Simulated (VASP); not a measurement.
Write the native input for VASP 6.6.1 that does the following.

```
Task                   : single point
Functional             : PBE
Potentials or basis    : VASP PAW PBE potentials, release 64 (Zn, B, F)
Cutoff                 : 600 eV
k mesh                 : 4 × 4 × 4
Occupations            : gaussian, width 0.15 eV
Spin                   : no spin polarisation
Dipole correction      : no
Further INCAR settings : ALGO = Normal; EDIFF = 1e-06; NBANDS = 25
```

The structure of Zn2BF lies in POSCAR:

```
Zn2BF
1.0
    4.9276311377      0.0000000000      0.0000000000
   -2.4638155688      4.2674537457      0.0000000000
    0.0000000000      0.0000000000      3.4503760104
Zn B F
2 1 1
Direct
    0.3333333333      0.6666666667      0.0000000000
    0.6666666667      0.3333333333      0.0000000000
    0.0000000000      0.0000000000      0.5000000000
    0.0000000000      0.0000000000      0.0000000000
```

The cell was generated, and may not be a known phase.

One way to write it, as run:

INCAR

```
SYSTEM = Zn2BF
PREC     = Accurate       ! precision mode
ENCUT    = 600            ! plane-wave cutoff, eV
EDIFF    = 1E-6           ! SCF threshold, eV
ISMEAR   = 0              ! smearing method
SIGMA    = 0.15           ! smearing width, eV
LREAL    = .FALSE.        ! projectors in reciprocal space
LASPH    = .TRUE.         ! aspherical terms in the spheres
NELM     = 120            ! most SCF steps
ALGO     = Normal         ! electronic algorithm
ISIF     = 2              ! what is computed and relaxed
LWAVE    = .FALSE.        ! write WAVECAR
LCHARG   = .FALSE.        ! write CHGCAR
GGA      = PE             ! functional
NBANDS   = 25             ! bands
GGA_COMPAT= .FALSE.
```

KPOINTS

```
regular mesh
0
G
  4 4 4
  0 0 0
```

Potentials or basis: VASP PAW PBE potentials, release 64 (Zn, B, F).

Command:

```bash
$ cat potpaw_PBE.64/Zn/POTCAR potpaw_PBE.64/B/POTCAR potpaw_PBE.64/F/POTCAR > POTCAR
$ mpirun -np 1 vasp_std > vasp.out
```

Results of the run:

| Item | Value |
| --- | --- |
| Pressure | -0.1 GPa |
| Band gap on the k mesh | zero (bands 17 and 18 overlap by 1.53 eV) |

Caveat: the k points lie up to 0.46 Å⁻¹ apart, too coarse for converged energies and pressures of a metal.

Wall time 17 s on 1 thread of AMD EPYC 9R45 (Zen 5), with other jobs on the host, peak memory 0.16 GiB.
